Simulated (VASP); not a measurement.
# CmAgO2 (R-3m) in VASP: a series of runs

Runs on CmAgO2. Level: PBE+U. Tasks: single point.

Program: VASP 6.6.1. These are calculated values, not measurements. Logs are shortened: lines on timing, memory, paths and dates and some standing lists are left out, and cuts for length are marked.

### Step 1. The cell of the first run

Symmetry: R-3m, No. 166, trigonal system. The conventional cell has a = 3.572 Å, b = 3.572 Å, c = 19.454 Å, α = 90.00°, β = 90.00°, γ = 120.00°. Within 3.9 Å of Ag (site symmetry -3m) lie 6 O at 2.84 Å and 6 Ag at 3.57 Å and 6 Cm at 3.84 Å. Within 3.2 Å of Cm (site symmetry -3m) lie 6 O at 2.44 Å. Within 3.4 Å of O (site symmetry 3m) lie 3 Cm at 2.44 Å and 3 Ag at 2.84 Å and 3 O at 3.31 Å.

### Step 2. Single point, PBE+U, collinear spin

The input, INCAR:

```
PREC     = Accurate       # precision mode
ENCUT    = 520            # plane-wave cutoff, eV
EDIFF    = 1E-7           # SCF threshold, eV
ISMEAR   = 0              # smearing method
SIGMA    = 0.05           # smearing width, eV
LREAL    = False          # projectors in reciprocal space
LASPH    = True           # aspherical terms in the spheres
NELM     = 150            # most SCF steps
ALGO     = Normal         # electronic algorithm
ISIF     = 2              # what is computed and relaxed
LWAVE    = False          # write WAVECAR
LCHARG   = True           # write CHGCAR
ISPIN    = 2              # spin polarisation
MAGMOM   = 0 7 0 0        # initial moments
LORBIT   = 11             # projections on sites
LMAXMIX  = 6              # l up to which the mixer works
LDAU     = True           # DFT+U
LDAUTYPE = 2            
LDAUL    = -1 3 -1        # shell
LDAUU    = 0 4 0          # U, eV
LDAUJ    = 0 0 0        
LDAUPRINT= 1            
GGA      = PE             # functional
LELF     = True           # ELF
LVHAR    = True         
NBANDS   = 32             # bands
```

The input, KPOINTS:

```
Automatic mesh
0
Gamma
  6 6 6
```

The input, POSCAR:

```
CmAgO2
1.0
    1.7861978087      1.0312617856      6.4845796548
   -1.7861978087      1.0312617856      6.4845796548
    0.0000000000     -2.0625235714      6.4845796548
Ag Cm O
1 1 2
Direct
    0.5000000000      0.5000000000      0.5000000000
    0.0000000000      0.0000000000      0.0000000000
    0.2667000000      0.2667000000      0.2667000000
    0.7333000000      0.7333000000      0.7333000000
```

Potentials or basis: VASP PAW PBE potentials, release 64 (Ag, Cm, O).

Launch:

```bash
$ cat potpaw_PBE.64/Ag/POTCAR potpaw_PBE.64/Cm/POTCAR potpaw_PBE.64/O/POTCAR > POTCAR
$ mpirun -np 1 vasp_std > vasp.out
```

OUTCAR:

```text
PREC = Accurate
   ENCUT = 520
   EDIFF = 1E-7
   ISMEAR = 0
   LREAL = False
   LASPH = True
   NELM = 150
   ISIF = 2
   ISPIN = 2
   LORBIT = 11
   GGA = PE

 ion  position               nearest neighbor table
   1  0.500  0.500  0.500-
   2  0.000  0.000  0.000-   4 2.44   4 2.44   3 2.44   3 2.44   4 2.44   3 2.44
   3  0.267  0.267  0.267-   2 2.44   2 2.44   2 2.44
   4  0.733  0.733  0.733-   2 2.44   2 2.44   2 2.44

  LATTYP: Found a trigonal (rhomboedric) cell.
 ALAT       =     6.8046878534
 COS(alpha) =     0.8621925539

  Lattice vectors:

 A1 = (   1.7861978087,   1.0312617856,   6.4845796548)
 A2 = (  -1.7861978087,   1.0312617856,   6.4845796548)
 A3 = (   0.0000000000,  -2.0625235714,   6.4845796548)

Analysis of symmetry for initial positions (statically):
=====================================================================
 Subroutine PRICEL returns:
 Original cell was already a primitive cell.

 Routine SETGRP: Setting up the symmetry group for a
 trigonal (rhombohedral) supercell.

 Subroutine GETGRP returns: Found 12 space group operations
 (whereof 12 operations were pure point group operations)
 out of a pool of 12 trial point group operations.

The static configuration has the point symmetry D_3d.

Analysis of symmetry for dynamics (positions and initial velocities):
=====================================================================
 Subroutine PRICEL returns:
 Original cell was already a primitive cell.

 Routine SETGRP: Setting up the symmetry group for a
 trigonal (rhombohedral) supercell.

 Subroutine GETGRP returns: Found 12 space group operations
 (whereof 12 operations were pure point group operations)
 out of a pool of 12 trial point group operations.

The dynamic configuration has the point symmetry D_3d.

Analysis of structural, dynamic, and magnetic symmetry:
=====================================================================
[... 194 lines left out ...]
  o =  0.9954  v =  0.0000  0.0000  0.0000  0.0000  0.0000  0.0000  0.0000 -0.0000  0.0000  0.9851 -0.0000 -0.0000 -0.1720 -0.0000      0.0000  0.0000  0.0000  0.0000  0.0000  0.0000  0.0000  0.0000  0.0000  0.0000  0.0000  0.0000  0.0000  0.0000
  o =  0.9954  v =  0.0000  0.0000  0.0000  0.0000  0.0000  0.0000  0.0000  0.0000 -0.1720  0.0000 -0.0000  0.9851 -0.0000 -0.0000      0.0000  0.0000  0.0000  0.0000  0.0000  0.0000  0.0000  0.0000  0.0000  0.0000  0.0000  0.0000  0.0000  0.0000
  o =  1.0007  v =  0.0000  0.0000  0.0000  0.0000  0.0000  0.0000  0.0000  0.0000  0.9851  0.0000  0.0000  0.1720  0.0000  0.0000      0.0000  0.0000  0.0000  0.0000  0.0000  0.0000  0.0000  0.0000  0.0000  0.0000  0.0000  0.0000  0.0000  0.0000
  o =  1.0007  v =  0.0000  0.0000  0.0000  0.0000  0.0000  0.0000  0.0000  0.0000  0.0000 -0.1720  0.0000  0.0000 -0.9851 -0.0000      0.0000  0.0000  0.0000  0.0000  0.0000  0.0000  0.0000  0.0000  0.0000  0.0000  0.0000  0.0000  0.0000  0.0000
  o =  1.0068  v =  0.0000  0.0000  0.0000  0.0000  0.0000  0.0000  0.0000  0.7407 -0.0000 -0.0000 -0.6718 -0.0000  0.0000  0.0000      0.0000  0.0000  0.0000  0.0000  0.0000  0.0000  0.0000  0.0000  0.0000  0.0000  0.0000  0.0000  0.0000  0.0000

 number of electron      40.9999999 magnetization      -7.0000623

 Free energy of the ion-electron system (eV)
  ---------------------------------------------------
  ext. energy  EPLUGINS =         0.00000000
  ---------------------------------------------------
  free energy    TOTEN  =       -36.94845579 eV

  energy without entropy =      -36.94825069  energy(sigma->0) =      -36.94835324

 E-fermi :   4.9346     XC(G=0): -10.4556

 val. band max:        4.9233482356   @ k =   0.5000   0.5000   0.5000
 cond. band min:       5.0645620117   @ k =   0.0000   0.0000   0.0000
 fundamental gap:      0.1412137761
 Fermi energy:         4.9346409783

 spin component 1

 k-point     1 :       0.0000    0.0000    0.0000
  band No.  band energies     occupation
      1     -41.5391      1.00000
      2     -13.7242      1.00000
      3     -12.0163      1.00000
      4     -12.0163      1.00000
      5     -11.6591      1.00000
      6      -9.6967      1.00000
[... 1673 lines left out ...]
     31      13.7675      0.00000
     32      14.3967      0.00000

 [... further k-points ...]

------------------------ aborting loop because EDIFF is reached ----------------------------------------

  FORCE on cell =-STRESS in cart. coord.  units (eV):
  Direction    XX          YY          ZZ          XY          YZ          ZX
  --------------------------------------------------------------------------------------
  -------------------------------------------------------------------------------------
  Total       -1.6235969     -1.6235969     -6.1318397     -0.0000000      0.0000000      0.0000000
  in kB      -36.2958724    -36.2958724   -137.0786490     -0.0000000      0.0000000      0.0000000
  external PRESSURE =     -69.8901312 kB  Pullay stress =       0.0000000 kB

 VOLUME and BASIS-vectors are now :
 -----------------------------------------------------------------------------
  energy-cutoff  :      520.00
  volume of cell :       71.67
      direct lattice vectors                 reciprocal lattice vectors
     1.786197809  1.031261786  6.484579655     0.279924204  0.161614315  0.051404000
    -1.786197809  1.031261786  6.484579655    -0.279924204  0.161614315  0.051404000
     0.000000000 -2.062523571  6.484579655     0.000000000 -0.323228629  0.051404000

 POSITION                                       TOTAL-FORCE (eV/Angst)
 -----------------------------------------------------------------------------------
      0.00000     -0.00000      9.72687         0.000000     -0.000000     -0.000000
      0.00000      0.00000      0.00000        -0.000000     -0.000000      0.000000
      0.00000     -0.00000      5.18831        -0.000000     -0.000000      0.619700
      0.00000     -0.00000     14.26543        -0.000000      0.000000     -0.619700
 -----------------------------------------------------------------------------------
    total drift:                                0.000000     -0.000000      0.000000

  FREE ENERGIE OF THE ION-ELECTRON SYSTEM (eV)
  ---------------------------------------------------
  free  energy   TOTEN  =       -36.9484557850 eV

  energy  without entropy=      -36.9482506901  energy(sigma->0) =      -36.94835324

 total charge

# of ion       s       p       d       f       tot
--------------------------------------------------
    1        0.162   0.083   9.355   0.000   9.600
    2        2.145   6.308   0.647   7.086  16.185
    3        1.566   3.354   0.000   0.000   4.920
    4        1.566   3.354   0.000   0.000   4.920
--------------------------------------------------
tot          5.438  13.098  10.003   7.086  35.624

 magnetization (x)

# of ion       s       p       d       f       tot
--------------------------------------------------
    1       -0.007  -0.001  -0.002   0.000  -0.010
    2       -0.021   0.098  -0.088  -6.842  -6.853
    3       -0.000   0.036   0.000   0.000   0.036
    4       -0.000   0.036   0.000   0.000   0.036
--------------------------------------------------
tot         -0.028   0.169  -0.089  -6.842  -6.791
```

OSZICAR:

```text
N       E                     dE             d eps       ncg     rms          rms(c)
DAV:   1     0.375369715085E+03    0.37537E+03   -0.18950E+04  4152   0.160E+03
[... 40 lines left out ...]
DAV:  42    -0.369484777666E+02    0.11702E-04   -0.65218E-06  6440   0.521E-02    0.707E-02
DAV:  43    -0.369484672175E+02    0.10549E-04   -0.61819E-06  6288   0.549E-02    0.567E-02
DAV:  44    -0.369484565049E+02    0.10713E-04   -0.15495E-05  5976   0.973E-02    0.531E-02
DAV:  45    -0.369484564242E+02    0.80631E-07   -0.72952E-06  6048   0.221E-02    0.237E-02
DAV:  46    -0.369484560791E+02    0.34512E-06   -0.67190E-07  6128   0.127E-02    0.147E-02
DAV:  47    -0.369484557937E+02    0.28540E-06   -0.52645E-07  5472   0.151E-02    0.634E-03
DAV:  48    -0.369484557850E+02    0.86629E-08   -0.24309E-07  3224   0.363E-03
   1 F= -.36948456E+02 E0= -.36948353E+02  d E =-.205095E-03  mag=    -7.0000
```

It took 25 min on 1 thread of AMD EPYC 9R14 (Zen 4), shared host; peak memory 0.6 GiB.

Results:

| Quantity | Value |
| --- | --- |
| Free energy | -36.9485 eV |
| Pressure | -7.0 GPa |
| Largest force | 0.620 eV/Å |
| Band gap on the k mesh | zero (filled and empty bands overlap) |
| Net moment | -7.00 μB per cell |
| Site moments | Ag -0.01; Cm -6.85; O +0.04 μB |
| Valence electrons inside the program's atomic spheres | Ag 9.60; Cm 16.18; O 4.92 |

Forces in eV/Å, atoms in the order of the input:
```
Ag   0.000  0.000  0.000
Cm   0.000  0.000  0.000
O    0.000  0.000  0.620
O    0.000  0.000 -0.620
```

Stress tensor (GPa, compression positive):
```
 -3.63   0.00   0.00
  0.00  -3.63   0.00
  0.00   0.00 -13.71
```

Levels at points of the mesh, in eV from the Fermi level:
Spin up:
```csv
k point,band 13,band 14,band 15,band 16,band 17,band 18,band 19,band 20,band 21,band 22
"(0.00, 0.00, 0.00)",-1.87,-1.72,-1.72,-1.34,-1.34,0.13,4.35,5.05,5.05,5.39
"(0.50, 0.00, 0.00)",-2.29,-1.93,-1.31,-0.80,-0.61,3.72,3.82,4.65,4.68,4.68
"(0.50, 0.50, 0.00)",-1.78,-1.69,-1.41,-1.31,-1.06,3.71,4.20,4.22,4.67,4.68
"(0.50, 0.50, 0.50)",-2.39,-2.23,-2.23,-0.97,-0.97,1.63,3.27,4.39,5.06,5.06
```
Spin down:
```csv
k point,band 20,band 21,band 22,band 23,band 24,band 25,band 26,band 27,band 28,band 29
"(0.00, 0.00, 0.00)",-1.80,-1.80,-0.57,-0.20,-0.20,-0.11,4.96,4.96,5.07,5.73
"(0.50, 0.00, 0.00)",-2.17,-1.93,-1.05,-0.42,-0.27,3.06,4.05,4.31,6.40,7.61
"(0.50, 0.50, 0.00)",-1.81,-1.47,-1.12,-0.80,-0.62,3.15,3.76,4.49,6.49,7.67
"(0.50, 0.50, 0.50)",-2.12,-2.12,-1.53,-0.01,-0.01,1.87,2.79,4.92,4.92,4.98
```

Eigenvalues of the final occupation matrices:
| site | spin | trace | eigenvalues |
| --- | --- | --- | --- |
| site 2 f | 1 | 0.13 | 0.00 0.01 0.01 0.01 0.03 0.03 0.04 |
| site 2 f | 2 | 6.98 | 0.99 0.99 1.00 1.00 1.00 1.00 1.01 |

Caveat: the magnetic or orbital state may not be the lowest; the stress differs along the axes, from -14 to -4 GPa; spin-orbit coupling is left out, which moves the levels of the heavy elements.

### Step 3. Single point, PBE+U, collinear spin

This run uses another cell than the first one, of 15.66 Å³/atom.

The input, INCAR:

```
ALGO = Normal ; EDIFF = 1E-6
ENCUT = 520 ; GGA = PE
ISIF = 2 ; ISMEAR = 0
ISPIN = 2 ; LASPH = True
LCHARG = False ; LDAU = True
LDAUJ = 0 0 0 ; LDAUL = -1 3 -1
LDAUPRINT = 1 ; LDAUTYPE = 2
LDAUU = 0 4 0 ; LMAXMIX = 6
LORBIT = 11 ; LREAL = False
LWAVE = False ; MAGMOM = 0 7.08 0 0
NBANDS = 32 ; NELM = 150
PREC = Accurate ; SIGMA = 0.05
```

The input, KPOINTS:

```
k-points
0
Gamma
  10 10 10
```

The input, POSCAR:

```
CmAgO2
1.0
    1.8228982170      1.0524507763      5.4419188015
   -1.8228982170      1.0524507763      5.4419188015
    0.0000000000     -2.1049015526      5.4419188015
Ag Cm O
1 1 2
Direct
    0.5000000000      0.5000000000      0.5000000000
    0.0000000000      0.0000000000      0.0000000000
    0.2629762999      0.2629762999      0.2629762999
    0.7370237001      0.7370237001      0.7370237001
```

Potentials or basis: VASP PAW PBE potentials, release 64 (Ag, Cm, O).

Launch:

```bash
$ cat potpaw_PBE.64/Ag/POTCAR potpaw_PBE.64/Cm/POTCAR potpaw_PBE.64/O/POTCAR > POTCAR
$ mpirun -np 1 vasp_std > vasp.out
```

Run time: 59 min. Hardware: 1 thread of AMD EPYC 9R14 (Zen 4), shared host; peak memory 0.68 GiB.

It converged, with:

| Quantity | Value |
| --- | --- |
| Free energy | -37.3957 eV |
| Pressure | -0.4 GPa |
| Largest force | 0.018 eV/Å |
| Band gap on the k mesh | 0.08 eV (least direct gap 0.60 eV) |
| Net moment | 7.00 μB per cell |
| Site moments | Ag +0.01; Cm +6.84; O -0.02 μB |
| Valence electrons inside the program's atomic spheres | Ag 9.70; Cm 16.26; O 4.95 |

Forces in eV/Å, atoms in the order of the input:
```
Ag   0.000  0.000  0.000
Cm   0.000  0.000  0.000
O    0.000  0.000  0.018
O    0.000  0.000 -0.018
```

Levels at points of the mesh, in eV from the valence-band top:
Spin up:
```
           k point  band 20  band 21  band 22  band 23  band 24  band 25  band 26  band 27  band 28  band 29
(0.00, 0.00, 0.00)    -1.71    -1.71    -0.63    -0.52    -0.52     0.08     4.91     4.91     5.77     5.90
(0.50, 0.00, 0.00)    -2.24    -2.10    -1.25    -0.43    -0.25     3.02     4.29     4.35     6.73     6.75
(0.50, 0.50, 0.00)    -1.99    -1.29    -1.08    -0.92    -0.88     3.45     3.88     5.23     6.86     7.13
(0.50, 0.50, 0.50)    -2.28    -2.28    -1.49     0.00     0.00     2.58     2.65     4.58     4.58     5.48
```
Spin down:
```csv
k point,band 14,band 15,band 16,band 17,band 18,band 19,band 20,band 21
"(0.00, 0.00, 0.00)",-1.86,-1.86,-1.62,-1.62,0.38,4.26,4.89,4.89
"(0.50, 0.00, 0.00)",-2.15,-1.71,-0.72,-0.60,3.54,3.76,4.67,4.70
"(0.50, 0.50, 0.00)",-1.97,-1.92,-1.22,-0.85,3.73,4.32,4.49,4.63
"(0.50, 0.50, 0.50)",-2.54,-2.53,-0.79,-0.79,2.62,3.18,4.43,4.96
```

Eigenvalues of the final occupation matrices:
```
    site  spin  trace                         eigenvalues
site 2 f     1   6.99  0.99 1.00 1.00 1.00 1.00 1.00 1.01
site 2 f     2   0.14  0.00 0.01 0.01 0.01 0.03 0.03 0.05
```

Caveat: the magnetic or orbital state may not be the lowest; spin-orbit coupling is left out, which moves the levels of the heavy elements. A k mesh can miss the band edges.

The gap in the log of VASP goes by the Fermi energy; the results here count the filled bands.